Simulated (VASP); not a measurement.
Crystal: AlC3.

```
Al C
1.0
     3.50000    0.00000    0.00000
     0.00000    3.50000    0.00000
     0.00000    0.00000    3.50000
Al C
1 3
Direct
  0.00000 0.00000 0.00000
  0.50000 0.00000 0.00000
  0.00000 0.00000 0.50000
  0.00000 0.50000 0.00000
```

```yaml
Program: VASP 6.6.1
Task: relaxation of cell and atoms
Functional: PBE
Potentials_or_basis: VASP PAW PBE potentials, release 64 (Al, C)
Cutoff: 600 eV
k_mesh: 7 × 7 × 7
Occupations: fermi-dirac, width 0.05 eV
Spin: no spin polarisation
```

At the start: pressure 59.4 GPa; volume 10.72 Å³/atom.

How do energy, volume and symmetry change on relaxing?

Over 5 steps the energy falls by 632.0 meV/atom and the volume is 15.20 Å³/atom (+41.8 %); space group Pm-3m (No. 221, to 0.1 Å) before and after.

Step by step:
```tsv
step	energy change (eV)	largest force (eV/Å)	pressure (GPa)	volume (Å³)
1	0.0000	0.0000	59.43	42.88
2	-2.0485	0.0000	-11.34	72.58
3	-2.5278	0.0000	0.40	60.54
4	-2.5280	0.0000	-0.18	60.94
5	-2.5281	0.0000	0.03	60.79
```

Final structure:
```cif
data_structure
_symmetry_space_group_name_H-M 'P 1'
_symmetry_Int_Tables_number 1
_cell_length_a 3.9320
_cell_length_b 3.9320
_cell_length_c 3.9320
_cell_angle_alpha 90.000
_cell_angle_beta 90.000
_cell_angle_gamma 90.000
_cell_volume 60.79
loop_
_atom_site_label
_atom_site_type_symbol
_atom_site_fract_x
_atom_site_fract_y
_atom_site_fract_z
_atom_site_occupancy
Al1 Al 0.00000 0.00000 0.00000 1
C1 C 0.50000 0.00000 0.00000 1
C2 C 0.00000 0.00000 0.50000 1
C3 C 0.00000 0.50000 0.00000 1
```

Caveat: the volume moved by over 15 % at a fixed basis, so the end points are rough; an odd number of electrons without spin polarisation forces a metal; a magnetic or distorted state may lie lower.

Timing: the PBE cell relaxation behind this (4 atoms in its input) took 21 s of wall time on one MPI rank of Intel Xeon 8481C. Launch command: `mpirun -np 1 vasp_std > vasp.out`. The host was shared with other jobs.
